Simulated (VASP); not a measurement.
# In2O3 (P1) in VASP: relaxation of cell and atoms with PBE

Aim: the relaxation of cell and atoms of In2O3 with PBE.

All numbers are computed with VASP 6.6.1; they aren't measurements. Logs are shortened: lines on timing, memory, paths and dates and some standing lists are left out, and cuts for length are marked.

### Step 1. The cell of the first run

The typed cell holds 10 atoms: a = 5.685 Å, b = 5.507 Å, c = 5.773 Å, α = 62.66°, β = 62.18°, γ = 58.94°.

### Step 2. Relaxation of cell and atoms, PBE

INCAR reads:

```
SYSTEM = In2O3
PREC = Accurate
ENCUT = 600
EDIFF = 1E-6
ISMEAR = 0
SIGMA = 0.1
LREAL = .FALSE.
LASPH = .TRUE.
NELM = 60
ALGO = Normal
ISIF = 3
LWAVE = .FALSE.
LCHARG = .FALSE.
GGA = PE
IBRION = 2
NSW = 80
EDIFFG = -0.025
```

KPOINTS reads:

```
Automatic mesh
0
G
  4 4 4
  0 0 0
```

POSCAR reads:

```
In2O3
1.0
   -2.8414469387      4.9233293264     -0.0848090970
   -5.5055404486      0.1023950498     -0.0912135844
   -2.7018872637      1.6353202595      4.8327127003
In O
4 6
Direct
    0.1597070529      0.1316015558      0.5584926207
    0.3462892611      0.3566429502      0.9435325696
    0.8588128610      0.8600223398      0.4321604409
    0.6452470722      0.6275367199      0.0971738734
    0.2412343149      0.9600035235      0.2382705404
    0.5282344885      0.2625125045      0.2442949948
    0.9678359517      0.5418189157      0.2419818616
    0.7604068934      0.0472312100      0.7499947366
    0.4451912364      0.7579734323      0.7397751236
    0.0470408679      0.4546568485      0.7543232384
```

Potentials or basis: VASP PAW PBE potentials, release 64 (In_d, O).

The run is started by

```bash
$ cat potpaw_PBE.64/In_d/POTCAR potpaw_PBE.64/O/POTCAR > POTCAR
$ mpirun -np 1 vasp_std > vasp.out
```

OUTCAR:

```text
SYSTEM = In2O3
   PREC = Accurate
   ENCUT = 600
   EDIFF = 1E-6
   ISMEAR = 0
   LREAL = .FALSE.
   LASPH = .TRUE.
   NELM = 60
   ISIF = 3
   GGA = PE
   IBRION = 2
   NSW = 80
   EDIFFG = -0.025

 ion  position               nearest neighbor table
   1  0.160  0.132  0.558-   9 2.03  10 2.20   8 2.21   5 2.21   6 2.24   7 2.27   2 3.01   3 3.24
                             3 3.28   3 3.31   2 3.62   2 3.70   4 3.80   2 3.86   4 3.93
   2  0.346  0.357  0.944-   7 2.13  10 2.15   6 2.16   8 2.20   9 2.20   5 2.24   1 3.01   4 3.27
                             4 3.30   4 3.34   1 3.62   1 3.70   1 3.86   3 3.91   3 3.98
   3  0.859  0.860  0.432-   7 2.16   5 2.16   8 2.22   6 2.24  10 2.27   9 2.36   1 3.24   4 3.25
                             1 3.28   1 3.31   4 3.53   4 3.60   4 3.70   2 3.91   2 3.98
   4  0.645  0.628  0.097-   7 2.11   6 2.12   5 2.14  10 2.30   8 2.42   9 2.46   3 3.25   2 3.27
                             2 3.30   2 3.34   3 3.53   3 3.60   3 3.70   1 3.80   1 3.93
   5  0.241  0.960  0.238-   4 2.14   3 2.16   1 2.21   2 2.24
   6  0.528  0.263  0.244-   4 2.12   2 2.16   1 2.24   3 2.24
   7  0.968  0.542  0.242-   4 2.11   2 2.13   3 2.16   1 2.27
   8  0.760  0.047  0.750-   2 2.20   1 2.21   3 2.22   4 2.42
   9  0.445  0.758  0.740-   1 2.03   2 2.20   3 2.36   4 2.46
  10  0.047  0.455  0.754-   2 2.15   1 2.20   3 2.27   4 2.30

  Warning from LATTYP: Got some problem with cell dimensions!
  Tried to take original basis but could not verify dimensions!
  LATTYP: Found a triclinic cell.
 ALAT       =     5.6850844272
 B/A-ratio  =     0.9688634785
 C/A-ratio  =     1.0154954843
 COS(alpha) =     0.0225365778
 COS(beta)  =     0.4667325985
 COS(gamma) =     0.5162132808

  Lattice vectors:

 A1 = (   2.8414469387,  -4.9233293264,   0.0848090970)
 A2 = (  -2.6640935099,  -4.8209342766,  -0.0064044874)
 A3 = (   2.7018872637,  -1.6353202595,  -4.8327127003)

Analysis of symmetry for initial positions (statically):
=====================================================================
 Subroutine PRICEL returns:
 Original cell was already a primitive cell.

 Routine SETGRP: Setting up the symmetry group for a
 triclinic supercell.

 Subroutine GETGRP returns: Found  1 space group operations
 (whereof  1 operations were pure point group operations)
 out of a pool of  2 trial point group operations.

The static configuration has the point symmetry C_1 .

Analysis of symmetry for dynamics (positions and initial velocities):
=====================================================================
 Subroutine PRICEL returns:
 Original cell was already a primitive cell.

 Routine SETGRP: Setting up the symmetry group for a
 triclinic supercell.

 Subroutine GETGRP returns: Found  1 space group operations
 (whereof  1 operations were pure point group operations)
 out of a pool of  2 trial point group operations.

The dynamic configuration has the point symmetry C_1 .

 Subroutine INISYM returns: Found  1 space group operations
 (whereof  1 operations are pure point group operations),
 and found     1 'primitive' translations

----------------------------------------------------------------------------------------

                                     Primitive cell

  volume of cell :     131.1171

  direct lattice vectors                    reciprocal lattice vectors
    -2.841446939  4.923329326 -0.084809097     0.004911713  0.204802833 -0.066556269
    -5.505540449  0.102395050 -0.091213584    -0.182521842 -0.106477692 -0.066014335
    -2.701887264  1.635320260  4.832712700    -0.003358758  0.001584396  0.204509161

  length of vectors
     5.685084427  5.507247978  5.773177564     0.215402094  0.221381151  0.204542877

  position of ions in fractional coordinates (direct lattice)
     0.159707053  0.131601556  0.558492621
     0.346289261  0.356642950  0.943532570
     0.858812861  0.860022340  0.432160441
     0.645247072  0.627536720  0.097173873
     0.241234315  0.960003523  0.238270540
     0.528234488  0.262512505  0.244294995
     0.967835952  0.541818916  0.241981862
     0.760406893  0.047231210  0.749994737
     0.445191236  0.757973432  0.739775124
     0.047040868  0.454656849  0.754323238

  ion indices of the primitive-cell ions
   primitive index   ion index
                 1           1
                 2           2
                 3           3
                 4           4
                 5           5
                 6           6
                 7           7
                 8           8
                 9           9
                10          10

----------------------------------------------------------------------------------------

 KPOINTS: Automatic mesh

Automatic generation of k-mesh.
 Grid dimensions read from file:
 generate k-points for:    4    4    4

 Generating k-lattice:

  Cartesian coordinates                     Fractional coordinates (reciprocal lattice)
     0.001227928  0.051200708 -0.016639067     0.250000000 -0.000000000 -0.000000000
    -0.045630461 -0.026619423 -0.016503584     0.000000000  0.250000000  0.000000000
    -0.000839690  0.000396099  0.051127290     0.000000000  0.000000000  0.250000000

  Length of vectors
     0.053850524  0.055345288  0.051135719

  Shift w.r.t. Gamma in fractional coordinates (k-lattice)
     0.000000000  0.000000000  0.000000000

 Subroutine IBZKPT returns following result:
 ===========================================

 Found     36 irreducible k-points:

 Following reciprocal coordinates:
            Coordinates               Weight
  0.000000  0.000000  0.000000      1.000000
  0.250000  0.000000  0.000000      2.000000
  0.500000  0.000000  0.000000      1.000000
  0.000000  0.250000 -0.000000      2.000000
  0.250000  0.250000  0.000000      2.000000
  0.500000  0.250000  0.000000      2.000000
[... 16 lines left out ...]
 -0.000000 -0.250000  0.250000      2.000000
  0.250000 -0.250000  0.250000      2.000000
 [... further k-points ...]
   k-points           NKPTS =     36   k-points in BZ     NKDIM =     36   number of bands    NBANDS=     52
   number of dos      NEDOS =    301   number of ions     NIONS =     10
   total plane-waves  NPLWV = 110592
   dimension x,y,z NGX =    48 NGY =   48 NGZ =   48
   dimension x,y,z NGXF=    96 NGYF=   96 NGZF=   96
   ions per type =               4   6
   NGX,Y,Z   is equivalent  to a cutoff of  14.04, 14.49, 13.82 a.u.
   NGXF,Y,Z  is equivalent  to a cutoff of  28.07, 28.98, 27.64 a.u.
 SYSTEM =  In2O3
   PREC   = accura    normal or accurate (medium, high low for compatibility)
   ISTART =      0    job   : 0-new  1-cont  2-samecut
   ICHARG =      2    charge: 1-file 2-atom 10-const
   ISPIN  =      1    spin polarized calculation?
   LNONCOLLINEAR =      F non collinear calculations
   LSORBIT =      F    spin-orbit coupling
   LASPH  =      T    aspherical Exc in radial PAW
   ENCUT  =  600.0 eV  44.10 Ry    6.64 a.u.  11.35 11.00 11.53*2*pi/ulx,y,z
   NELM   =     60;   NELMIN=  2; NELMDL= -5     # of ELM steps
   EDIFF  = 0.1E-05   stopping-criterion for ELM
   LREAL  =      F    real-space projection
   EDIFFG = -.3E-01   stopping-criterion for IOM
   NSW    =     80    number of steps for IOM
   IBRION =      2    ionic relax: 0-MD 1-quasi-New 2-CG
   NFREE  =      1    steps in history (QN), initial steepest desc. (CG)
   ISIF   =      3    stress and relaxation
   ISYM   =      2    0-nonsym 1-usesym 2-fastsym
   POTIM  = 0.5000    time-step for ionic-motion
   TEBEG  =    0.0;   TEEND  =   0.0 temperature during run
   PSTRESS=    0.0 pullay stress
   NELECT =      88.0000    total number of electrons
   NUPDOWN=      -1.0000    fix difference up-down
   EMIN   =  10.00;   EMAX   =-10.00  energy-range for DOS
   EFERMI =   0.00;   METHOD = LEGACY
   ISMEAR =     0;   SIGMA  =   0.10  broadening in eV -4-tet -1-fermi 0-gaus
   EFERMI_NEDOS =   21; number of points for ismear=-14 and -15
   IALGO  =     38    algorithm
   IMIX   =      4    mixing-type and parameters
     AMIX     =   0.40;   BMIX     =  1.00
     AMIX_MAG =   1.60;   BMIX_MAG =  1.00
  volume/ion in A,a.u.               =      13.11        88.48
  Fermi-wavevector in a.u.,A,eV,Ry     =   1.433340  2.708621 27.952687  2.054465
  Thomas-Fermi vector in A             =   2.552869
   LORBIT       =      0    0 simple, 1 ext, 2 COOP (PROOUT), +10 PAW based schemes
   GGA     = PE    functional components
   LHFCALC =     F    Hartree Fock is set to
   AEXX    =    0.0000 exact exchange contribution
   IVDW    =     0    specifies the selected vdW correction
   LEPSILON=     F    determine dielectric tensor
   LRPA    =     F    only Hartree local field effects (RPA)
 conjugate gradient relaxation of ions
 non-spin polarized calculation
 Gauss-broadening in eV      SIGMA  =   0.10
  energy-cutoff  :      600.00
  volume of cell :      131.12
 maximum number of plane-waves:      4396
 NGX is ok and might be reduce to    48
   NGX = 23   NGY = 21   NGZ = 23

--------------------------------------- Ionic step        1  -------------------------------------------

 number of electron      88.0000000 magnetization

 Free energy of the ion-electron system (eV)
  ---------------------------------------------------
  ext. energy  EPLUGINS =         0.00000000
  ---------------------------------------------------
  free energy    TOTEN  =       -54.97572870 eV

  energy without entropy =      -54.97572870  energy(sigma->0) =      -54.97572870

------------------------ aborting loop because EDIFF is reached ----------------------------------------

  FORCE on cell =-STRESS in cart. coord.  units (eV):
  Direction    XX          YY          ZZ          XY          YZ          ZX
  --------------------------------------------------------------------------------------
  -------------------------------------------------------------------------------------
  Total        2.5376560      2.2752708      3.1181057      1.5728375      1.5100358     -0.9511495
  in kB       31.0087421     27.8025413     38.1015145     19.2191981     18.4517956    -11.6225173
  external PRESSURE =      32.3042660 kB  Pullay stress =       0.0000000 kB
[... 113 lines left out ...]
  FREE ENERGIE OF THE ION-ELECTRON SYSTEM (eV)
  ---------------------------------------------------
  free  energy   TOTEN  =       -55.3597108191 eV

  energy  without entropy=      -55.3597108182  energy(sigma->0) =      -55.35971082

[... ionic steps 4 to 11 ...]

--------------------------------------- Ionic step       12  -------------------------------------------

 number of electron      88.0000005 magnetization

------------------------ aborting loop because EDIFF is reached ----------------------------------------

  FORCE on cell =-STRESS in cart. coord.  units (eV):
  Direction    XX          YY          ZZ          XY          YZ          ZX
  --------------------------------------------------------------------------------------
  -------------------------------------------------------------------------------------
  Total       -0.1271026     -0.0141247     -0.1291468     -0.0017461      0.0539360      0.0133321
  in kB       -1.5339535     -0.1704660     -1.5586231     -0.0210724      0.6509336      0.1609004
  external PRESSURE =      -1.0876809 kB  Pullay stress =       0.0000000 kB
[... 73 lines left out ...]
  energy  without entropy=      -55.4826315931  energy(sigma->0) =      -55.48263159

--------------------------------------- Ionic step       14  -------------------------------------------

 number of electron      88.0000006 magnetization

 Free energy of the ion-electron system (eV)
  ---------------------------------------------------
  ext. energy  EPLUGINS =         0.00000000
  ---------------------------------------------------
  free energy    TOTEN  =       -55.48302484 eV

  energy without entropy =      -55.48302484  energy(sigma->0) =      -55.48302484

 E-fermi :   5.5072     XC(G=0): -10.9650

 val. band max:        5.0325226327   @ k =   0.0000   0.2500  -0.0000
 cond. band min:       5.9862783644   @ k =   0.0000   0.0000   0.0000
 fundamental gap:      0.9537557317
 Fermi energy:         5.5072005491

 k-point     1 :       0.0000    0.0000    0.0000
  band No.  band energies     occupation
      1     -12.2950      2.00000
      2     -11.4988      2.00000
      3     -11.4944      2.00000
      4     -11.3019      2.00000
      5     -11.3008      2.00000
      6     -11.2215      2.00000
[... 1309 lines left out ...]
     51      13.6549      0.00000
     52      14.6129      0.00000

 [... further k-points ...]

------------------------ aborting loop because EDIFF is reached ----------------------------------------

  FORCE on cell =-STRESS in cart. coord.  units (eV):
  Direction    XX          YY          ZZ          XY          YZ          ZX
  --------------------------------------------------------------------------------------
  -------------------------------------------------------------------------------------
  Total       -0.0403634     -0.0189047     -0.0313489      0.0031751      0.0303447      0.0053839
  in kB       -0.4873994     -0.2282798     -0.3785459      0.0383397      0.3664208      0.0650118
  external PRESSURE =      -0.3647417 kB  Pullay stress =       0.0000000 kB
[... 25 lines left out ...]
  FREE ENERGIE OF THE ION-ELECTRON SYSTEM (eV)
  ---------------------------------------------------
  free  energy   TOTEN  =       -55.4830248386 eV

  energy  without entropy=      -55.4830248386  energy(sigma->0) =      -55.48302484

 reached required accuracy - stopping structural energy minimisation
```

Run time: 1.8 h. Hardware: 1 thread of AMD EPYC 9755, shared host; peak memory 0.44 GiB.

What came out:

```yaml
Free_energy: -55.4830 eV
Relaxed_volume: 13.27 Å³/atom
Relaxed_cell: a = 5.578 Å, b = 5.581 Å, c = 5.880 Å, α = 61.69°, β = 61.73°, γ = 60.00°
Space_group_after_relaxing_to_0.1_Å: R-3c (No. 167)
Energy_gained_by_relaxing: 50.7 meV/atom
Ionic_steps: 14
Pressure_after_relaxing: 0.0 GPa
Largest_force_after_relaxing: 0.020 eV/Å
Band_gap_on_the_k_mesh: 0.95 eV (least direct gap 1.03 eV)
```

Forces in eV/Å, atoms in the order of the input:
```
In  -0.002 -0.001 -0.005
In   0.002 -0.010  0.001
In  -0.004  0.006 -0.001
In   0.005  0.002  0.002
O    0.005  0.007  0.003
O    0.014  0.000 -0.008
O   -0.008 -0.001  0.003
O    0.002 -0.020 -0.006
O   -0.010  0.008  0.009
O   -0.003  0.009  0.003
```

Step by step:
```tsv
step	energy change (eV)	largest force (eV/Å)	pressure (GPa)	volume (Å³)
1	0.0000	2.2036	3.23	131.12
2	-0.3771	0.4156	-3.79	136.18
3	-0.3840	0.5234	-3.10	135.52
4	-0.4574	0.3681	1.49	131.43
5	-0.4584	0.3342	0.98	131.85
6	-0.4865	0.2700	0.35	132.33
7	-0.4923	0.3217	-0.04	132.68
8	-0.5033	0.1042	-0.20	132.82
9	-0.5039	0.1030	-0.25	132.87
10	-0.5062	0.0556	0.26	132.43
11	-0.5062	0.0551	0.26	132.42
12	-0.5069	0.0377	-0.11	132.76
13	-0.5069	0.0374	-0.12	132.75
14	-0.5073	0.0205	-0.04	132.68
```

Final structure:
```
In O
1.0
    -2.78967    4.83081   -0.00250
    -5.58070   -0.00061   -0.00069
    -2.78929    1.60787    4.92021
In O
4 6
Cartesian
  -2.7898 1.6086 2.8110
  -5.5792 3.2192 4.5676
  -8.3693 4.8291 2.1059
  -5.5809 3.2194 0.3489
  -6.7166 1.6073 1.2268
  -3.6201 3.0412 1.2313
  -6.4063 5.0086 1.2269
  -4.4435 4.8320 3.6910
  -7.5403 3.3961 3.6861
  -4.7522 1.4288 3.6896
```

Caveat: spin-orbit coupling is left out, which moves the levels of the heavy elements.
